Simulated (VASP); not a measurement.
# AlAs (F-43m) in VASP: a series of runs

AlAs is run at these levels: PBEsol; tasks: vibrations by perturbation theory, elastic constants.

Everything below comes from runs of VASP 6.6.1. Logs are shortened: lines on timing, memory, paths and dates and some standing lists are left out, and cuts for length are marked.

**1. The cell of the first run**

It takes space group F-43m (No. 216, cubic). Conventional cell: a = 5.356 Å, b = 5.356 Å, c = 5.356 Å, α = 90.00°, β = 90.00°, γ = 90.00°. Al (site symmetry -43m) has 4 As at 2.32 Å within 3.1 Å. Within 3.1 Å of As (site symmetry -43m) lie 4 Al at 2.32 Å.

**2. Vibrations by perturbation theory, PBEsol**

INCAR reads:

```
SYSTEM = AlAs
  PREC = Accurate
  ENCUT = 500
  EDIFF = 1E-8
  ISMEAR = 0
  SIGMA = 0.01
  LREAL = .False.
  LASPH = .True.
  NELM = 120
  ALGO = Normal
  ISIF = 2
  LWAVE = .False.
  LCHARG = .True.
  GGA = PS
  IBRION = 8
  NSW = 1
  LEPSILON = .True.
  GGA_COMPAT = .False.
```

KPOINTS reads:

```
regular mesh
0
Gamma
  10 10 10
  0 0 0
```

POSCAR reads:

```
AlAs
1.0
    0.0000000000      2.6779512707      2.6779512707
    2.6779512707      0.0000000000      2.6779512707
    2.6779512707      2.6779512707      0.0000000000
Al As
1 1
Direct
    0.0000000000      0.0000000000      0.0000000000
    0.7500000000      0.7500000000      0.7500000000
```

Potentials or basis: VASP PAW PBE potentials, release 64 (Al, As).

Started as:

```console
$ cat potpaw_PBE.64/Al/POTCAR potpaw_PBE.64/As/POTCAR > POTCAR
$ mpirun -np 1 vasp_std > vasp.out
```

OUTCAR:

```text
SYSTEM = AlAs
   PREC = Accurate
   ENCUT = 500
   EDIFF = 1E-8
   ISMEAR = 0
   LREAL = .False.
   LASPH = .True.
   NELM = 120
   ISIF = 2
   GGA = PS
   IBRION = 8
   NSW = 1
   LEPSILON = .True.

 ion  position               nearest neighbor table
   1  0.000  0.000  0.000-   2 2.32   2 2.32   2 2.32   2 2.32
   2  0.750  0.750  0.750-   1 2.32   1 2.32   1 2.32   1 2.32

  LATTYP: Found a face centered cubic cell.
 ALAT       =     5.3559025414

  Lattice vectors:

 A1 = (   0.0000000000,   2.6779512707,   2.6779512707)
 A2 = (   2.6779512707,   0.0000000000,   2.6779512707)
 A3 = (   2.6779512707,   2.6779512707,   0.0000000000)

Analysis of symmetry for initial positions (statically):
=====================================================================
 Subroutine PRICEL returns:
 Original cell was already a primitive cell.

 Routine SETGRP: Setting up the symmetry group for a
 face centered cubic supercell.

 Subroutine GETGRP returns: Found 24 space group operations
 (whereof 24 operations were pure point group operations)
 out of a pool of 48 trial point group operations.

The static configuration has the point symmetry T_d .

Analysis of symmetry for dynamics (positions and initial velocities):
=====================================================================
 Subroutine PRICEL returns:
 Original cell was already a primitive cell.

 Routine SETGRP: Setting up the symmetry group for a
 face centered cubic supercell.

 Subroutine GETGRP returns: Found 24 space group operations
 (whereof 24 operations were pure point group operations)
 out of a pool of 48 trial point group operations.

The dynamic configuration has the point symmetry T_d .

 Subroutine INISYM returns: Found 24 space group operations
 (whereof 24 operations are pure point group operations),
 and found     1 'primitive' translations

----------------------------------------------------------------------------------------

                                     Primitive cell

  volume of cell :      38.4094

  direct lattice vectors                    reciprocal lattice vectors
     0.000000000  2.677951271  2.677951271    -0.186709895  0.186709895  0.186709895
     2.677951271  0.000000000  2.677951271     0.186709895 -0.186709895  0.186709895
     2.677951271  2.677951271  0.000000000     0.186709895  0.186709895 -0.186709895

  length of vectors
     3.787195006  3.787195006  3.787195006     0.323391024  0.323391024  0.323391024

  position of ions in fractional coordinates (direct lattice)
     0.000000000  0.000000000  0.000000000
     0.750000000  0.750000000  0.750000000

  ion indices of the primitive-cell ions
   primitive index   ion index
                 1           1
                 2           2

----------------------------------------------------------------------------------------

 KPOINTS: regular mesh

Automatic generation of k-mesh.
 Grid dimensions read from file:
 generate k-points for:   10   10   10

 Generating k-lattice:

  Cartesian coordinates                     Fractional coordinates (reciprocal lattice)
[... 413 lines left out ...]
  ---------------------------------------------------
  ---------------------------------------------------
  free energy    TOTEN  =        -0.92280918 eV

  energy without entropy =       -0.92280918

------------------------ aborting loop because EDIFF is reached ----------------------------------------

--------------------------------------- Ionic step        2  -------------------------------------------

------------------------ aborting loop because EDIFF is reached ----------------------------------------

--------------------------------------- Ionic step        3  -------------------------------------------

------------------------ aborting loop because EDIFF is reached ----------------------------------------

 PIEZOELECTRIC TENSOR FIELD DIRECTION 3  (e Angst)
 -----------------------------------------------------------------------------
    -0.00087  1.50691  0.00000           (  0.00000 -0.04134  0.00000)
     1.50691 -0.00087  0.00000           ( -0.04134  0.00000  0.00000)
     0.00000  0.00000 -0.00032           (  0.00000  0.00000  0.00000)

 PIEZOELECTRIC TENSOR FIELD DIRECTION 3  (C/m^2)
 -----------------------------------------------------------------------------
    -0.00036  0.62858  0.00000
     0.62858 -0.00036  0.00000
     0.00000  0.00000 -0.00013

--------------------------------------- Ionic step        4  -------------------------------------------

------------------------ aborting loop because EDIFF is reached ----------------------------------------

[... ionic steps 5 to 6 ...]

--------------------------------------- Ionic step        7  -------------------------------------------

 Free energy of the ion-electron system (eV)
  ---------------------------------------------------
  ---------------------------------------------------
  free energy    TOTEN  =        -0.04609276 eV

  energy without entropy =       -0.04609276

------------------------ aborting loop because EDIFF is reached ----------------------------------------

 INTERNAL STRAIN TENSOR  FOR ION    2  DIRECTION 1   (eV/Angst):
 -----------------------------------------------------------------------------
    -0.00726  0.00000  0.00000
     0.00000  0.00528 15.77037
     0.00000 15.77037  0.00528

 MACROSCOPIC STATIC DIELECTRIC TENSOR (including local field effects in DFT)
 ------------------------------------------------------
           9.063031     0.000000    -0.000000
          -0.000000     9.063031    -0.000000
           0.000000     0.000000     9.063031
 ------------------------------------------------------

 PIEZOELECTRIC TENSOR (including local field effects)  for field in x, y, z        (e  Angst)
          XX          YY          ZZ          XY          YZ          ZX
  --------------------------------------------------------------------------------
  x     0.00000     0.00000     0.00000     0.00000     1.50955    -0.00000
  y    -0.00000     0.00000    -0.00000     0.00000     0.00000     1.50955
  z     0.00000     0.00000     0.00000     1.50955     0.00000    -0.00000

 PIEZOELECTRIC TENSOR (including local field effects)  for field in x, y, z        (C/m^2)
          XX          YY          ZZ          XY          YZ          ZX
  --------------------------------------------------------------------------------
  x     0.00000     0.00000     0.00000     0.00000     0.62968    -0.00000
  y    -0.00000     0.00000    -0.00000     0.00000     0.00000     0.62968
  z     0.00000     0.00000     0.00000     0.62968     0.00000    -0.00000

 BORN EFFECTIVE CHARGES (including local field effects) (in |e|, cummulative output)
 ---------------------------------------------------------------------------------
 ion    1
    1     2.02703     0.00000     0.00000
    2     0.00000     2.02703     0.00000
    3     0.00000     0.00000     2.02703
 ion    2
    1    -2.02703     0.00000     0.00000
    2     0.00000    -2.02703     0.00000
    3     0.00000    -0.00000    -2.02703

 INTERNAL STRAIN TENSOR FOR ION    2 for displacements in x,y,z  (eV/Angst):
          X           Y           Z          XY          YZ          ZX
  --------------------------------------------------------------------------------
  x    -0.00000     0.00000     0.00000     0.00000    15.77037     0.00000
  y     0.00000    -0.00000     0.00000     0.00000     0.00000    15.77037
  z     0.00000     0.00000    -0.00000    15.77037     0.00000     0.00000

 SECOND DERIVATIVES (NOT SYMMETRIZED)
 ------------------------------------
               1X          1Y          1Z          2X          2Y          2Z
  1X   -13.639842    0.000000    0.000000   13.639842    0.000000    0.000000
  1Y     0.000000  -13.639842    0.000000    0.000000   13.639842    0.000000
  1Z     0.000000    0.000000  -13.639842    0.000000    0.000000   13.639842
  2X    13.635411    0.000000    0.000000  -13.635411    0.000000    0.000000
  2Y     0.000000   13.635411    0.000000    0.000000  -13.635411    0.000000
  2Z     0.000000    0.000000   13.635411    0.000000    0.000000  -13.635411

 Eigenvectors and eigenvalues of the dynamical matrix
 ----------------------------------------------------

   1 f  =   12.962731 THz    81.447240 2PiTHz  432.390159 cm-1    53.609523 meV
             X         Y         Z           dx          dy          dz
      0.000000  0.000000  0.000000    -0.857492    0.000000    0.000000
      4.016927  4.016927  4.016927     0.514498    0.000000    0.000000
[... 21 lines left out ...]
   6 f/i=    0.000929 THz     0.005837 2PiTHz    0.030990 cm-1     0.003842 meV
             X         Y         Z           dx          dy          dz
      0.000000  0.000000  0.000000     0.000000    0.203659    0.472474
      4.016927  4.016927  4.016927     0.000000    0.339429    0.787452

--------------------------------------------------------------------------------------------------------

 MACROSCOPIC STATIC DIELECTRIC TENSOR IONIC CONTRIBUTION
 ------------------------------------------------------
           1.419417     0.000000     0.000000
           0.000000     1.419417    -0.000000
           0.000000    -0.000000     1.419417
 ------------------------------------------------------

 ELASTIC MODULI CONTR FROM IONIC RELAXATION (kBar)
 Direction    XX          YY          ZZ          XY          YZ          ZX
 --------------------------------------------------------------------------------
 XX          -0.0000      0.0000      0.0000     -0.0000      0.0000     -0.0000
 YY           0.0000     -0.0000      0.0000     -0.0000     -0.0000      0.0000
 ZZ           0.0000      0.0000     -0.0000      0.0000     -0.0000     -0.0000
 XY          -0.0000     -0.0000      0.0000   -754.6373     -0.0000      0.0000
 YZ           0.0000     -0.0000     -0.0000     -0.0000   -754.6373     -0.0000
 ZX          -0.0000      0.0000     -0.0000      0.0000     -0.0000   -754.6373
 --------------------------------------------------------------------------------

 PIEZOELECTRIC TENSOR IONIC CONTR  for field in x, y, z        (C/m^2)
          XX          YY          ZZ          XY          YZ          ZX
  --------------------------------------------------------------------------------
  x     0.00000    -0.00000    -0.00000    -0.00000    -0.97386    -0.00000
  y    -0.00000     0.00000    -0.00000     0.00000    -0.00000    -0.97386
  z    -0.00000    -0.00000     0.00000    -0.97386    -0.00000     0.00000
```

It took 2.6 min on 1 thread of Intel Xeon 6975P-C (Granite Rapids), shared host; peak memory 0.27 GiB.

What came out:

```
Electronic dielectric tensor (diagonal)                 : 9.06
Born charges (mean of the diagonal)                     : Al +2.03; As -2.03 e
Highest phonon frequency at Γ, LO-TO splitting left out : 432 cm⁻¹
```

Phonon frequencies in cm⁻¹ (negative: imaginary):
```
              q point        frequencies
(0.000, 0.000, 0.000)  0 0 0 432 432 432
```

Electronic dielectric tensor:
```
9.06 0.00 0.00
0.00 9.06 0.00
0.00 0.00 9.06
```

Born effective charge tensors (e):
atom 1, Al
```
2.03 0.00 0.00
0.00 2.03 0.00
0.00 0.00 2.03
```
atom 2, As
```
-2.03  0.00  0.00
 0.00 -2.03  0.00
 0.00  0.00 -2.03
```

Caveat: the cell stands under pressure or tension, which shifts response properties; the PAW data sets were made with another functional, which shifts forces and pressure a little.

**3. Elastic constants, PBEsol**

This run uses another cell than the first one, of 21.06 Å³/atom.

INCAR reads:

```
PREC = Accurate
ENCUT = 500
EDIFF = 1E-8
ISMEAR = 0
SIGMA = 0.01
LREAL = False
LASPH = True
NELM = 120
ALGO = Normal
ISIF = 3
LWAVE = False
LCHARG = False
GGA = PS
NBANDS = 11
IBRION = 6
NFREE = 2
POTIM = 0.015
NSW = 1
GGA_COMPAT = False
```

KPOINTS reads:

```
Automatic mesh
0
Gamma
  8 8 8
```

POSCAR reads:

```
AlAs
1.0
    0.0000000000      2.7613768620      2.7613768620
    2.7613768620      0.0000000000      2.7613768620
    2.7613768620      2.7613768620      0.0000000000
Al As
1 1
Direct
    0.0000000000      0.0000000000      0.0000000000
    0.7500000000      0.7500000000      0.7500000000
```

Potentials or basis: VASP PAW PBE potentials, release 64 (Al, As).

Started as:

```console
$ cat potpaw_PBE.64/Al/POTCAR potpaw_PBE.64/As/POTCAR > POTCAR
$ mpirun -np 1 vasp_std > vasp.out
```

Run time: 3 min. Hardware: 1 thread of Intel Xeon 6975P-C (Granite Rapids), shared host; peak memory 0.25 GiB.

It converged, with:

| Item | Value |
| --- | --- |
| Elastic constants C11, C12, C44 | 135, 86, 53 GPa |
| Voigt bulk modulus | 102 GPa |
| Highest phonon frequency at Γ, LO-TO splitting left out | 390 cm⁻¹ |

Phonon frequencies in cm⁻¹ (negative: imaginary):
| q point | frequencies |
| --- | --- |
| (0.000, 0.000, 0.000) | 0 0 0 390 390 390 |

Elastic tensor in Voigt notation (GPa, in the Cartesian axes of the cell as first typed):
```
135  86  86   0   0   0
 86 135  86   0   0   0
 86  86 135   0   0   0
  0   0   0  53   0   0
  0   0   0   0  53   0
  0   0   0   0   0  53
```

Clamped-ion elastic tensor (GPa):
```
135  86  86   0   0   0
 86 135  86   0   0   0
 86  86 135   0   0   0
  0   0   0  97   0   0
  0   0   0   0  97   0
  0   0   0   0   0  97
```

Note on the elastic constants: the cell is under a pressure of 7.4 GPa, the mean of the first three numbers on the first "in kB" line of OUTCAR. With IBRION = 6, VASP's tables follow a convention in which the nine constants of the upper-left block (C11, C12, …, C33) lack the cell's pressure, while stability, moduli and sound speeds follow from the slopes of stress against strain, which include it. So 7.4 GPa was added to those nine, and the others, such as C44, are unchanged. That makes C11 135 GPa in place of 127, and the Voigt bulk modulus 102 GPa in place of 95.

Caveat: the cell is under stress, which shifts elastic constants; the PAW data sets were made with another functional, which shifts forces and pressure a little.
